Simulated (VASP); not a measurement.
# Ti3Sn (P1) in VASP: further runs

Runs on Ti3Sn. Level: LDA. Tasks: single point.

Everything below comes from runs of VASP 6.6.1. Logs are shortened: lines on timing, memory, paths and dates and some standing lists are left out, and cuts for length are marked.

## (1) The cell of the first run

The typed cell holds 4 atoms: a = 4.157 Å, b = 4.157 Å, c = 4.157 Å, α = 90.00°, β = 90.00°, γ = 90.00°.

## (2) Single point, LDA

File INCAR:

```
PREC = Accurate
ENCUT = 520
EDIFF = 1E-6
ISMEAR = -1
SIGMA = 0.05
LREAL = F
LASPH = T
NELM = 100
ALGO = Normal
ISIF = 2
LWAVE = F
LCHARG = F
GGA = CA
NBANDS = 33
```

File KPOINTS:

```
Automatic mesh
0
Gamma
  4 4 4
```

File POSCAR:

```
Ti3Sn
1.0
    4.1569290000      0.0000000000      0.0000000000
    0.0000000000      4.1569290000      0.0000000000
    0.0000000000      0.0000000000      4.1569290000
Ti Sn
3 1
Direct
    0.4960996283      0.4998936048      0.0126543826
    0.4969076202     -0.0090569938      0.5147692876
    0.0020393254      0.5017489811      0.5137770658
   -0.0036968918     -0.0033719147      0.0155845824
```

Potentials or basis: VASP PAW LDA potentials, release 64 (Ti_sv, Sn_d).

The run is started by

```sh
$ cat potpaw_LDA.64/Ti_sv/POTCAR potpaw_LDA.64/Sn_d/POTCAR > POTCAR
$ mpirun -np 1 vasp_std > vasp.out
```

OUTCAR:

```text
PREC = Accurate
   ENCUT = 520
   EDIFF = 1E-6
   ISMEAR = -1
   LREAL = F
   LASPH = T
   NELM = 100
   ISIF = 2
   GGA = CA

 ion  position               nearest neighbor table
   1  0.496  0.500  0.013-   2 2.91   3 2.92   2 2.92   4 2.93   4 2.93   4 2.95   4 2.95
   2  0.497  0.991  0.515-   3 2.89   1 2.91   1 2.92   4 2.94   4 2.94   4 2.94   4 2.94
   3  0.002  0.502  0.514-   2 2.89   1 2.92   4 2.92   4 2.93   4 2.95   4 2.96
   4  0.996  0.997  0.016-   3 2.92   1 2.93   3 2.93   1 2.93   2 2.94   2 2.94   2 2.94   2 2.94
                             1 2.95   3 2.95   1 2.95   3 2.96

  LATTYP: Found a simple cubic cell.
 ALAT       =     4.1569290000

  Lattice vectors:

 A1 = (   4.1569290000,   0.0000000000,   0.0000000000)
 A2 = (   0.0000000000,   4.1569290000,   0.0000000000)
 A3 = (   0.0000000000,   0.0000000000,   4.1569290000)

Analysis of symmetry for initial positions (statically):
=====================================================================
 Subroutine PRICEL returns:
 Original cell was already a primitive cell.

 Routine SETGRP: Setting up the symmetry group for a
 simple cubic supercell.

 Subroutine GETGRP returns: Found  1 space group operations
 (whereof  1 operations were pure point group operations)
 out of a pool of 48 trial point group operations.

The static configuration has the point symmetry C_1 .

Analysis of symmetry for dynamics (positions and initial velocities):
=====================================================================
 Subroutine PRICEL returns:
 Original cell was already a primitive cell.

 Routine SETGRP: Setting up the symmetry group for a
 simple cubic supercell.

 Subroutine GETGRP returns: Found  1 space group operations
 (whereof  1 operations were pure point group operations)
 out of a pool of 48 trial point group operations.

The dynamic configuration has the point symmetry C_1 .

 Subroutine INISYM returns: Found  1 space group operations
 (whereof  1 operations are pure point group operations),
 and found     1 'primitive' translations

----------------------------------------------------------------------------------------

                                     Primitive cell

  volume of cell :      71.8320

  direct lattice vectors                    reciprocal lattice vectors
     4.156929000  0.000000000  0.000000000     0.240562203  0.000000000  0.000000000
     0.000000000  4.156929000  0.000000000     0.000000000  0.240562203  0.000000000
     0.000000000  0.000000000  4.156929000     0.000000000  0.000000000  0.240562203

  length of vectors
     4.156929000  4.156929000  4.156929000     0.240562203  0.240562203  0.240562203

  position of ions in fractional coordinates (direct lattice)
     0.496099628  0.499893605  0.012654383
     0.496907620  0.990943006  0.514769288
     0.002039325  0.501748981  0.513777066
     0.996303108  0.996628085  0.015584582

  ion indices of the primitive-cell ions
   primitive index   ion index
                 1           1
                 2           2
                 3           3
                 4           4

----------------------------------------------------------------------------------------

 KPOINTS: Automatic mesh

Automatic generation of k-mesh.
 Grid dimensions read from file:
 generate k-points for:    4    4    4

 Generating k-lattice:

  Cartesian coordinates                     Fractional coordinates (reciprocal lattice)
     0.060140551  0.000000000  0.000000000     0.250000000  0.000000000  0.000000000
     0.000000000  0.060140551  0.000000000     0.000000000  0.250000000  0.000000000
     0.000000000  0.000000000  0.060140551     0.000000000  0.000000000  0.250000000

  Length of vectors
     0.060140551  0.060140551  0.060140551

  Shift w.r.t. Gamma in fractional coordinates (k-lattice)
     0.000000000  0.000000000  0.000000000

 Subroutine IBZKPT returns following result:
 ===========================================

 Found     36 irreducible k-points:

 Following reciprocal coordinates:
            Coordinates               Weight
  0.000000  0.000000  0.000000      1.000000
  0.250000  0.000000  0.000000      2.000000
  0.000000  0.250000  0.000000      2.000000
  0.000000  0.000000  0.250000      2.000000
  0.500000  0.000000  0.000000      1.000000
  0.000000  0.500000  0.000000      1.000000
[... 16 lines left out ...]
  0.250000  0.250000  0.250000      2.000000
 -0.250000  0.250000  0.250000      2.000000
 [... further k-points ...]
   k-points           NKPTS =     36   k-points in BZ     NKDIM =     36   number of bands    NBANDS=     33
   number of dos      NEDOS =    301   number of ions     NIONS =      4
   total plane-waves  NPLWV =  32768
   dimension x,y,z NGX =    32 NGY =   32 NGZ =   32
   dimension x,y,z NGXF=    64 NGYF=   64 NGZF=   64
   ions per type =               3   1
   NGX,Y,Z   is equivalent  to a cutoff of  12.80, 12.80, 12.80 a.u.
   NGXF,Y,Z  is equivalent  to a cutoff of  25.60, 25.60, 25.60 a.u.
 SYSTEM =  unknown system
   PREC   = accura    normal or accurate (medium, high low for compatibility)
   ISTART =      0    job   : 0-new  1-cont  2-samecut
   ICHARG =      2    charge: 1-file 2-atom 10-const
   ISPIN  =      1    spin polarized calculation?
   LNONCOLLINEAR =      F non collinear calculations
   LSORBIT =      F    spin-orbit coupling
   LASPH  =      T    aspherical Exc in radial PAW
   ENCUT  =  520.0 eV  38.22 Ry    6.18 a.u.   7.73  7.73  7.73*2*pi/ulx,y,z
   NELM   =    100;   NELMIN=  2; NELMDL= -5     # of ELM steps
   EDIFF  = 0.1E-05   stopping-criterion for ELM
   LREAL  =      F    real-space projection
   EDIFFG = 0.1E-04   stopping-criterion for IOM
   NSW    =      0    number of steps for IOM
   IBRION =     -1    ionic relax: 0-MD 1-quasi-New 2-CG
   NFREE  =      0    steps in history (QN), initial steepest desc. (CG)
   ISIF   =      2    stress and relaxation
   ISYM   =      2    0-nonsym 1-usesym 2-fastsym
   POTIM  = 0.5000    time-step for ionic-motion
   TEBEG  =    0.0;   TEEND  =   0.0 temperature during run
   PSTRESS=    0.0 pullay stress
   NELECT =      50.0000    total number of electrons
   NUPDOWN=      -1.0000    fix difference up-down
   EMIN   =  10.00;   EMAX   =-10.00  energy-range for DOS
   EFERMI =   0.00;   METHOD = LEGACY
   ISMEAR =    -1;   SIGMA  =   0.05  broadening in eV -4-tet -1-fermi 0-gaus
   EFERMI_NEDOS =   21; number of points for ismear=-14 and -15
   IALGO  =     38    algorithm
   IMIX   =      4    mixing-type and parameters
     AMIX     =   0.40;   BMIX     =  1.00
     AMIX_MAG =   1.60;   BMIX_MAG =  1.00
  volume/ion in A,a.u.               =      17.96       121.19
  Fermi-wavevector in a.u.,A,eV,Ry     =   1.450860  2.741728 28.640199  2.104995
  Thomas-Fermi vector in A             =   2.568424
   LORBIT       =      0    0 simple, 1 ext, 2 COOP (PROOUT), +10 PAW based schemes
   GGA     = CA    functional components
   LHFCALC =     F    Hartree Fock is set to
   AEXX    =    0.0000 exact exchange contribution
   IVDW    =     0    specifies the selected vdW correction
   LEPSILON=     F    determine dielectric tensor
   LRPA    =     F    only Hartree local field effects (RPA)
 non-spin polarized calculation
  energy-cutoff  :      520.00
  volume of cell :       71.83
 maximum number of plane-waves:      1956
 NGX is ok and might be reduce to    32
   NGX = 15   NGY = 15   NGZ = 15

 number of electron      49.9999995 magnetization

 Free energy of the ion-electron system (eV)
  ---------------------------------------------------
  ext. energy  EPLUGINS =         0.00000000
  ---------------------------------------------------
  free energy    TOTEN  =       -31.37429516 eV

  energy without entropy =      -31.33194101  energy(sigma->0) =      -31.35311809

 E-fermi :   9.1221     XC(G=0): -11.8939

 val. band max:        9.1195192465   @ k =   0.2500   0.5000   0.5000
 cond. band min:       9.2120062989   @ k =  -0.2500   0.5000   0.2500
 fundamental gap:      0.0924870524
 Fermi energy:         9.1221078248

 k-point     1 :       0.0000    0.0000    0.0000
  band No.  band energies     occupation
      1     -46.9837      2.00000
      2     -46.8704      2.00000
      3     -46.8692      2.00000
      4     -23.7917      2.00000
      5     -23.7911      2.00000
      6     -23.7901      2.00000
[... 25 lines left out ...]
     32      11.8330      0.00000
     33      12.2574      0.00000

 k-point     2 :       0.2500    0.0000    0.0000
  band No.  band energies     occupation
      1     -46.9692      2.00000
      2     -46.8840      2.00000
      3     -46.8697      2.00000
      4     -23.7610      2.00000
      5     -23.7600      2.00000
      6     -23.7512      2.00000
[... 25 lines left out ...]
     32      11.6464      0.00000
     33      11.9121      0.00000

 k-point     3 :       0.0000    0.2500    0.0000
  band No.  band energies     occupation
      1     -46.9693      2.00000
      2     -46.8836      2.00000
      3     -46.8700      2.00000
      4     -23.7610      2.00000
      5     -23.7604      2.00000
      6     -23.7511      2.00000
[... 25 lines left out ...]
     32      11.6440      0.00000
     33      11.9130      0.00000

 k-point     4 :       0.0000    0.0000    0.2500
  band No.  band energies     occupation
      1     -46.9690      2.00000
      2     -46.8848      2.00000
      3     -46.8690      2.00000
      4     -23.7615      2.00000
      5     -23.7592      2.00000
      6     -23.7510      2.00000
[... 25 lines left out ...]
     32      11.6468      0.00000
     33      11.9128      0.00000

 k-point     5 :       0.5000    0.0000    0.0000
  band No.  band energies     occupation
      1     -46.9459      2.00000
      2     -46.9071      2.00000
      3     -46.8696      2.00000
      4     -23.7155      2.00000
      5     -23.7144      2.00000
      6     -23.7015      2.00000
[... 604 lines left out ...]
 k-point    22 :       0.5000    0.0000    0.5000
  band No.  band energies     occupation
      1     -46.9095      2.00000
      2     -46.9079      2.00000
      3     -46.9044      2.00000
      4     -23.8445      2.00000
      5     -23.6702      2.00000
      6     -23.6676      2.00000
[... 25 lines left out ...]
     32      10.9043      0.00000
     33      11.0646      0.00000

 k-point    23 :       0.2500    0.2500    0.2500
  band No.  band energies     occupation
      1     -46.9456      2.00000
      2     -46.8889      2.00000
      3     -46.8876      2.00000
      4     -23.8104      2.00000
      5     -23.7464      2.00000
      6     -23.7453      2.00000
[... 25 lines left out ...]
     32      11.2077      0.00000
     33      11.2230      0.00000

 k-point    24 :      -0.2500    0.2500    0.2500
  band No.  band energies     occupation
      1     -46.9456      2.00000
      2     -46.8890      2.00000
      3     -46.8875      2.00000
      4     -23.8113      2.00000
      5     -23.7457      2.00000
      6     -23.7454      2.00000
[... 25 lines left out ...]
     32      11.2032      0.00000
     33      11.2210      0.00000

 [... further k-points ...]
[... 5 lines left out ...]
  --------------------------------------------------------------------------------------
  -------------------------------------------------------------------------------------
  Total       -3.3547745     -3.3472182     -3.3578343      0.0056252     -0.0060342      0.0015160
  in kB      -74.8266142    -74.6580752    -74.8948610      0.1254672     -0.1345899      0.0338136
  external PRESSURE =     -74.7931834 kB  Pullay stress =       0.0000000 kB

 VOLUME and BASIS-vectors are now :
 -----------------------------------------------------------------------------
  energy-cutoff  :      520.00
  volume of cell :       71.83
      direct lattice vectors                 reciprocal lattice vectors
     4.156929000  0.000000000  0.000000000     0.240562203  0.000000000  0.000000000
     0.000000000  4.156929000  0.000000000     0.000000000  0.240562203  0.000000000
     0.000000000  0.000000000  4.156929000     0.000000000  0.000000000  0.240562203

 POSITION                                       TOTAL-FORCE (eV/Angst)
 -----------------------------------------------------------------------------------
      2.06225      2.07802      0.05260         0.039810     -0.071826      0.031728
      2.06561      4.11928      2.13986         0.009497      0.128446     -0.008663
      0.00848      2.08573      2.13573        -0.085335     -0.143288      0.029482
      4.14156      4.14291      0.06478         0.036027      0.086668     -0.052547
 -----------------------------------------------------------------------------------
    total drift:                               -0.000503     -0.000705     -0.000193

  FREE ENERGIE OF THE ION-ELECTRON SYSTEM (eV)
  ---------------------------------------------------
  free  energy   TOTEN  =       -31.3742951567 eV

  energy  without entropy=      -31.3319410145  energy(sigma->0) =      -31.35311809
```

It took 45 s on 1 thread of Intel Xeon Platinum 8375C at 2.90GHz (Ice Lake), shared host; peak memory 0.2 GiB.

What came out:

```yaml
Free_energy: -31.3743 eV
Pressure: -7.5 GPa
Largest_force: 0.169 eV/Å
Band_gap_on_the_k_mesh: zero (band 25 reaches 9.59 eV, above the bottom of band 26 at 8.79 eV)
```

Forces in eV/Å, atoms in the order of the input:
```
Ti   0.040 -0.072  0.032
Ti   0.009  0.128 -0.009
Ti  -0.085 -0.143  0.029
Sn   0.036  0.087 -0.053
```

Levels at points of the mesh, in eV from the Fermi level:
| k point | band 23 | band 24 | band 25 | band 26 | band 27 | band 28 |
| --- | --- | --- | --- | --- | --- | --- |
| (0.00, 0.00, 0.00) | -1.10 | -1.09 | -0.34 | -0.34 | -0.34 | 1.49 |
| (0.50, 0.00, 0.00) | -0.67 | -0.50 | 0.38 | 0.39 | 0.57 | 0.83 |
| (0.00, 0.50, 0.00) | -0.67 | -0.50 | 0.39 | 0.39 | 0.56 | 0.83 |
| (0.00, 0.00, 0.50) | -0.67 | -0.50 | 0.38 | 0.39 | 0.58 | 0.83 |
| (0.50, 0.50, 0.00) | -0.44 | -0.35 | -0.34 | 0.55 | 0.56 | 1.29 |
| (0.00, 0.50, 0.50) | -0.43 | -0.35 | -0.35 | 0.56 | 0.56 | 1.29 |
| (0.50, 0.00, 0.50) | -0.43 | -0.35 | -0.35 | 0.56 | 0.56 | 1.29 |
| (0.50, 0.50, 0.50) | -1.92 | -1.92 | 0.47 | 0.48 | 0.48 | 0.72 |

Caveat: the k points lie up to 0.38 Å⁻¹ apart; spin-orbit coupling is left out, which moves the levels of the heavy elements.

## (3) Single point, LDA

File INCAR:

```
PREC = Accurate
ENCUT = 520
EDIFF = 1E-6
ISMEAR = -1
SIGMA = 0.05
LREAL = F
LASPH = T
NELM = 80
ALGO = Normal
ISIF = 2
LWAVE = F
LCHARG = T
GGA = CA
LELF = T
LVHAR = T
NBANDS = 33
```

File KPOINTS:

```
regular mesh
0
Gamma
  4 4 4
```

File POSCAR:

```
Ti3Sn
1.0
    4.1569290000      0.0000000000      0.0000000000
    0.0000000000      4.1569290000      0.0000000000
    0.0000000000      0.0000000000      4.1569290000
Ti Sn
3 1
Direct
    0.4964191469      0.4991304862      0.0128980363
    0.4969312339     -0.0080745702      0.5147525431
    0.0013855805      0.5002612143      0.5141514450
   -0.0033863052     -0.0021034376      0.0149833170
```

Potentials or basis: VASP PAW LDA potentials, release 64 (Ti_sv, Sn_d).

The run is started by

```sh
$ cat potpaw_LDA.64/Ti_sv/POTCAR potpaw_LDA.64/Sn_d/POTCAR > POTCAR
$ mpirun -np 1 vasp_std > vasp.out
```

Run time: 49 s. Hardware: 1 thread of Intel Xeon Platinum 8375C at 2.90GHz (Ice Lake), shared host; peak memory 0.2 GiB.

Results (log left out):

```
Free energy            : -31.3764 eV
Pressure               : -7.5 GPa
Largest force          : 0.112 eV/Å
Band gap on the k mesh : zero (band 25 reaches 9.60 eV, above the bottom of band 26 at 8.79 eV)
```

Forces on the atoms (eV/Å):
```
Ti   0.032 -0.042  0.027
Ti   0.013  0.109 -0.012
Ti  -0.072 -0.085  0.011
Sn   0.027  0.018 -0.026
```

Levels at points of the mesh, in eV from the Fermi level:
| k point | band 21 | band 22 | band 23 | band 24 | band 25 | band 26 | band 27 | band 28 | band 29 | band 30 |
| --- | --- | --- | --- | --- | --- | --- | --- | --- | --- | --- |
| (0.00, 0.00, 0.00) | -1.76 | -1.10 | -1.10 | -1.10 | -0.34 | -0.34 | -0.34 | 1.49 | 1.49 | 1.49 |
| (0.50, 0.00, 0.00) | -2.01 | -1.82 | -0.67 | -0.50 | 0.38 | 0.39 | 0.57 | 0.83 | 1.51 | 1.59 |
| (0.00, 0.50, 0.00) | -2.01 | -1.82 | -0.67 | -0.50 | 0.39 | 0.39 | 0.56 | 0.83 | 1.54 | 1.59 |
| (0.00, 0.00, 0.50) | -2.01 | -1.82 | -0.67 | -0.50 | 0.38 | 0.39 | 0.57 | 0.83 | 1.51 | 1.59 |
| (0.50, 0.50, 0.00) | -2.31 | -1.48 | -0.43 | -0.35 | -0.34 | 0.55 | 0.56 | 1.30 | 1.30 | 1.43 |
| (0.00, 0.50, 0.50) | -2.31 | -1.48 | -0.43 | -0.35 | -0.35 | 0.55 | 0.56 | 1.30 | 1.31 | 1.43 |
| (0.50, 0.00, 0.50) | -2.31 | -1.48 | -0.43 | -0.35 | -0.35 | 0.56 | 0.56 | 1.29 | 1.32 | 1.43 |
| (0.50, 0.50, 0.50) | -2.43 | -1.92 | -1.92 | -1.92 | 0.47 | 0.48 | 0.48 | 0.72 | 1.54 | 1.54 |

Caveat: the k points lie up to 0.38 Å⁻¹ apart; spin-orbit coupling is left out, which moves the levels of the heavy elements.
